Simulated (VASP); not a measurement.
# TaN (Fm-3m) in VASP: single point with LDA

Aim: the single point of TaN with LDA.

Everything below comes from runs of VASP 6.6.1. Logs are shortened: lines on timing, memory, paths and dates and some standing lists are left out, and cuts for length are marked.

## 1. The cell of the first run

Symmetry: Fm-3m, No. 225, cubic system. Conventional cell: a = 4.316 Å, b = 4.316 Å, c = 4.316 Å, α = 90.00°, β = 90.00°, γ = 90.00°. Within 2.9 Å of Ta (site symmetry m-3m) lie 6 N at 2.16 Å. N (site symmetry m-3m) has 6 Ta at 2.16 Å within 2.9 Å.

## 2. Single point, LDA

INCAR reads:

```
ALGO = Normal
EDIFF = 1E-6
ENCUT = 600
GGA = CA
GGA_COMPAT = False
ISIF = 2
ISMEAR = -1
LASPH = True
LCHARG = False
LREAL = False
LWAVE = False
NBANDS = 15
NELM = 120
PREC = Accurate
SIGMA = 0.15
```

KPOINTS reads:

```
k-points
0
Gamma
  16 16 16
```

POSCAR reads:

```
TaN
1.0
    0.0000000000      2.1582168553      2.1582168553
    2.1582168553      0.0000000000      2.1582168553
    2.1582168553      2.1582168553      0.0000000000
Ta N
1 1
Direct
    0.5000000000      0.5000000000      0.5000000000
    0.0000000000      0.0000000000      0.0000000000
```

Potentials or basis: VASP PAW LDA potentials, release 64 (Ta_pv, N).

Run with:

```
cat potpaw_LDA.64/Ta_pv/POTCAR potpaw_LDA.64/N/POTCAR > POTCAR
mpirun -np 1 vasp_std > vasp.out
```

OUTCAR:

```text
EDIFF = 1E-6
   ENCUT = 600
   GGA = CA
   ISIF = 2
   ISMEAR = -1
   LASPH = True
   LREAL = False
   NELM = 120
   PREC = Accurate

 ion  position               nearest neighbor table
   1  0.500  0.500  0.500-   2 2.16   2 2.16   2 2.16   2 2.16   2 2.16   2 2.16
   2  0.000  0.000  0.000-   1 2.16   1 2.16   1 2.16   1 2.16   1 2.16   1 2.16

  LATTYP: Found a face centered cubic cell.
 ALAT       =     4.3164337106

  Lattice vectors:

 A1 = (   0.0000000000,   2.1582168553,   2.1582168553)
 A2 = (   2.1582168553,   0.0000000000,   2.1582168553)
 A3 = (   2.1582168553,   2.1582168553,   0.0000000000)

Analysis of symmetry for initial positions (statically):
=====================================================================
 Subroutine PRICEL returns:
 Original cell was already a primitive cell.

 Routine SETGRP: Setting up the symmetry group for a
 face centered cubic supercell.

 Subroutine GETGRP returns: Found 48 space group operations
 (whereof 48 operations were pure point group operations)
 out of a pool of 48 trial point group operations.

The static configuration has the point symmetry O_h .

Analysis of symmetry for dynamics (positions and initial velocities):
=====================================================================
 Subroutine PRICEL returns:
 Original cell was already a primitive cell.

 Routine SETGRP: Setting up the symmetry group for a
 face centered cubic supercell.

 Subroutine GETGRP returns: Found 48 space group operations
 (whereof 48 operations were pure point group operations)
 out of a pool of 48 trial point group operations.

The dynamic configuration has the point symmetry O_h .

 Subroutine INISYM returns: Found 48 space group operations
 (whereof 48 operations are pure point group operations),
 and found     1 'primitive' translations

----------------------------------------------------------------------------------------

                                     Primitive cell

  volume of cell :      20.1055

  direct lattice vectors                    reciprocal lattice vectors
     0.000000000  2.158216855  2.158216855    -0.231672734  0.231672734  0.231672734
     2.158216855  0.000000000  2.158216855     0.231672734 -0.231672734  0.231672734
     2.158216855  2.158216855  0.000000000     0.231672734  0.231672734 -0.231672734

  length of vectors
     3.052179547  3.052179547  3.052179547     0.401268946  0.401268946  0.401268946

  position of ions in fractional coordinates (direct lattice)
     0.500000000  0.500000000  0.500000000
     0.000000000  0.000000000  0.000000000

  ion indices of the primitive-cell ions
   primitive index   ion index
                 1           1
                 2           2

----------------------------------------------------------------------------------------

 KPOINTS: k-points

Automatic generation of k-mesh.
 Grid dimensions read from file:
 generate k-points for:   16   16   16

 Generating k-lattice:

  Cartesian coordinates                     Fractional coordinates (reciprocal lattice)
    -0.014479546  0.014479546  0.014479546     0.062500000  0.000000000  0.000000000
     0.014479546 -0.014479546  0.014479546     0.000000000  0.062500000  0.000000000
     0.014479546  0.014479546 -0.014479546     0.000000000  0.000000000  0.062500000

  Length of vectors
     0.025079309  0.025079309  0.025079309

  Shift w.r.t. Gamma in fractional coordinates (k-lattice)
     0.000000000  0.000000000  0.000000000

 Subroutine IBZKPT returns following result:
 ===========================================

 Found    145 irreducible k-points:

 Following reciprocal coordinates:
            Coordinates               Weight
  0.000000  0.000000  0.000000      1.000000
  0.062500  0.000000  0.000000      8.000000
  0.125000  0.000000  0.000000      8.000000
  0.187500  0.000000  0.000000      8.000000
  0.250000  0.000000  0.000000      8.000000
  0.312500  0.000000  0.000000      8.000000
[... 16 lines left out ...]
 -0.125000  0.062500  0.000000     24.000000
 -0.062500  0.062500  0.000000     12.000000
 [... further k-points ...]
   k-points           NKPTS =    145   k-points in BZ     NKDIM =    145   number of bands    NBANDS=     15
   number of dos      NEDOS =    301   number of ions     NIONS =      2
   total plane-waves  NPLWV =  13824
   dimension x,y,z NGX =    24 NGY =   24 NGZ =   24
   dimension x,y,z NGXF=    48 NGYF=   48 NGZF=   48
   ions per type =               1   1
   NGX,Y,Z   is equivalent  to a cutoff of  13.07, 13.07, 13.07 a.u.
   NGXF,Y,Z  is equivalent  to a cutoff of  26.14, 26.14, 26.14 a.u.
 SYSTEM =  unknown system
   PREC   = accura    normal or accurate (medium, high low for compatibility)
   ISTART =      0    job   : 0-new  1-cont  2-samecut
   ICHARG =      2    charge: 1-file 2-atom 10-const
   ISPIN  =      1    spin polarized calculation?
   LNONCOLLINEAR =      F non collinear calculations
   LSORBIT =      F    spin-orbit coupling
   LASPH  =      T    aspherical Exc in radial PAW
   ENCUT  =  600.0 eV  44.10 Ry    6.64 a.u.   6.10  6.10  6.10*2*pi/ulx,y,z
   NELM   =    120;   NELMIN=  2; NELMDL= -5     # of ELM steps
   EDIFF  = 0.1E-05   stopping-criterion for ELM
   LREAL  =      F    real-space projection
   EDIFFG = 0.1E-04   stopping-criterion for IOM
   NSW    =      0    number of steps for IOM
   IBRION =     -1    ionic relax: 0-MD 1-quasi-New 2-CG
   NFREE  =      0    steps in history (QN), initial steepest desc. (CG)
   ISIF   =      2    stress and relaxation
   ISYM   =      2    0-nonsym 1-usesym 2-fastsym
   POTIM  = 0.5000    time-step for ionic-motion
   TEBEG  =    0.0;   TEEND  =   0.0 temperature during run
   PSTRESS=    0.0 pullay stress
   NELECT =      16.0000    total number of electrons
   NUPDOWN=      -1.0000    fix difference up-down
   EMIN   =  10.00;   EMAX   =-10.00  energy-range for DOS
   EFERMI =   0.00;   METHOD = LEGACY
   ISMEAR =    -1;   SIGMA  =   0.15  broadening in eV -4-tet -1-fermi 0-gaus
   EFERMI_NEDOS =   21; number of points for ismear=-14 and -15
   IALGO  =     38    algorithm
   IMIX   =      4    mixing-type and parameters
     AMIX     =   0.40;   BMIX     =  1.00
     AMIX_MAG =   1.60;   BMIX_MAG =  1.00
  volume/ion in A,a.u.               =      10.05        67.84
  Fermi-wavevector in a.u.,A,eV,Ry     =   1.517084  2.866874 31.314422  2.301545
  Thomas-Fermi vector in A             =   2.626387
   LORBIT       =      0    0 simple, 1 ext, 2 COOP (PROOUT), +10 PAW based schemes
   GGA     = CA    functional components
   LHFCALC =     F    Hartree Fock is set to
   AEXX    =    0.0000 exact exchange contribution
   IVDW    =     0    specifies the selected vdW correction
   LEPSILON=     F    determine dielectric tensor
   LRPA    =     F    only Hartree local field effects (RPA)
 non-spin polarized calculation
  energy-cutoff  :      600.00
  volume of cell :       20.11
 maximum number of plane-waves:       692
   NGX = 13   NGY = 13   NGZ = 13

 number of electron      15.9999998 magnetization

 Free energy of the ion-electron system (eV)
  ---------------------------------------------------
  ext. energy  EPLUGINS =         0.00000000
  ---------------------------------------------------
  free energy    TOTEN  =       -24.15855356 eV

  energy without entropy =      -24.10042642  energy(sigma->0) =      -24.12948999

 E-fermi :  10.0481     XC(G=0): -13.9674

 val. band max:       10.0332694810   @ k =  -0.3125   0.3750   0.1875
 cond. band min:      10.0518899142   @ k =  -0.3125   0.3125   0.1250
 fundamental gap:      0.0186204332
 Fermi energy:        10.0481313288

 k-point     1 :       0.0000    0.0000    0.0000
  band No.  band energies     occupation
      1     -25.3941      2.00000
      2     -25.3941      2.00000
      3     -25.3941      2.00000
      4      -9.0152      2.00000
      5       6.1266      2.00000
      6       6.1266      2.00000
      7       6.1266      2.00000
      8       7.7623      2.00000
      9       7.7623      2.00000
     10       7.7623      2.00000
     11      10.0676      0.93531
     12      10.0676      0.93531
     13      12.2889      0.00000
     14      19.5575      0.00000
     15      21.5901      0.00000

 k-point     2 :       0.0625    0.0000    0.0000
  band No.  band energies     occupation
      1     -25.4391      2.00000
      2     -25.3980      2.00000
      3     -25.3980      2.00000
      4      -8.9065      2.00000
      5       5.5918      2.00000
      6       5.7465      2.00000
      7       5.7465      2.00000
      8       7.9346      2.00000
      9       7.9346      2.00000
     10       8.0248      2.00000
     11      10.5011      0.09308
     12      10.5011      0.09308
     13      12.5636      0.00000
     14      19.8747      0.00000
     15      21.5899      0.00000

 k-point     3 :       0.1250    0.0000    0.0000
  band No.  band energies     occupation
      1     -25.5652      2.00000
      2     -25.4090      2.00000
      3     -25.4090      2.00000
      4      -8.5931      2.00000
      5       4.5234      2.00000
      6       4.9764      2.00000
      7       4.9765      2.00000
      8       8.3287      1.99998
      9       8.3287      1.99998
     10       8.4125      1.99996
     11      11.5418      0.00009
     12      11.5418      0.00009
     13      13.2741      0.00000
     14      20.7574      0.00000
     15      21.5896      0.00000
[... 343 lines left out ...]
 k-point    23 :      -0.1250    0.0625    0.0000
  band No.  band energies     occupation
      1     -25.6380      2.00000
      2     -25.4485      2.00000
      3     -25.4032      2.00000
      4      -8.3685      2.00000
      5       3.8394      2.00000
      6       4.3767      2.00000
      7       4.9033      2.00000
      8       8.2661      1.99999
      9       8.5363      1.99992
     10       9.1589      1.99469
     11      11.2562      0.00064
     12      12.7283      0.00000
     13      13.8893      0.00000
     14      21.3803      0.00000
     15      21.5894      0.00000

 k-point    24 :      -0.0625    0.0625    0.0000
  band No.  band energies     occupation
      1     -25.5012      2.00000
      2     -25.4219      2.00000
      3     -25.3963      2.00000
      4      -8.7317      2.00000
      5       4.8665      2.00000
      6       5.1461      2.00000
      7       5.5230      2.00000
      8       7.9488      2.00000
      9       8.2087      1.99999
     10       8.5323      1.99992
     11      10.5702      0.05976
     12      11.4693      0.00015
     13      13.0372      0.00000
     14      20.3793      0.00000
     15      21.5897      0.00000

 [... further k-points ...]

------------------------ aborting loop because EDIFF is reached ----------------------------------------

  FORCE on cell =-STRESS in cart. coord.  units (eV):
  Direction    XX          YY          ZZ          XY          YZ          ZX
  --------------------------------------------------------------------------------------
  -------------------------------------------------------------------------------------
  Total        1.4063792      1.4063792      1.4063792      0.0000000      0.0000000      0.0000000
  in kB      112.0721676    112.0721676    112.0721676      0.0000000      0.0000000      0.0000000
  external PRESSURE =     112.0721676 kB  Pullay stress =       0.0000000 kB

 VOLUME and BASIS-vectors are now :
 -----------------------------------------------------------------------------
  energy-cutoff  :      600.00
  volume of cell :       20.11
      direct lattice vectors                 reciprocal lattice vectors
     0.000000000  2.158216855  2.158216855    -0.231672734  0.231672734  0.231672734
     2.158216855  0.000000000  2.158216855     0.231672734 -0.231672734  0.231672734
     2.158216855  2.158216855  0.000000000     0.231672734  0.231672734 -0.231672734

 POSITION                                       TOTAL-FORCE (eV/Angst)
 -----------------------------------------------------------------------------------
      2.15822      2.15822      2.15822         0.000000     -0.000000     -0.000000
      0.00000      0.00000      0.00000        -0.000000      0.000000      0.000000
 -----------------------------------------------------------------------------------
    total drift:                                0.000000     -0.000000     -0.000000

  FREE ENERGIE OF THE ION-ELECTRON SYSTEM (eV)
  ---------------------------------------------------
  free  energy   TOTEN  =       -24.1585535570 eV

  energy  without entropy=      -24.1004264240  energy(sigma->0) =      -24.12948999
```

It took 26 s on 1 thread of Intel Xeon 8481C, shared host; peak memory 0.17 GiB.

What came out:

| Quantity | Value |
| --- | --- |
| Free energy | -24.1586 eV |
| Pressure | 11.2 GPa |
| Band gap on the k mesh | zero (bands 8 and 9 overlap by 4.35 eV) |

Caveat: the cell stands under pressure; spin-orbit coupling is left out, which moves the levels of the heavy elements.
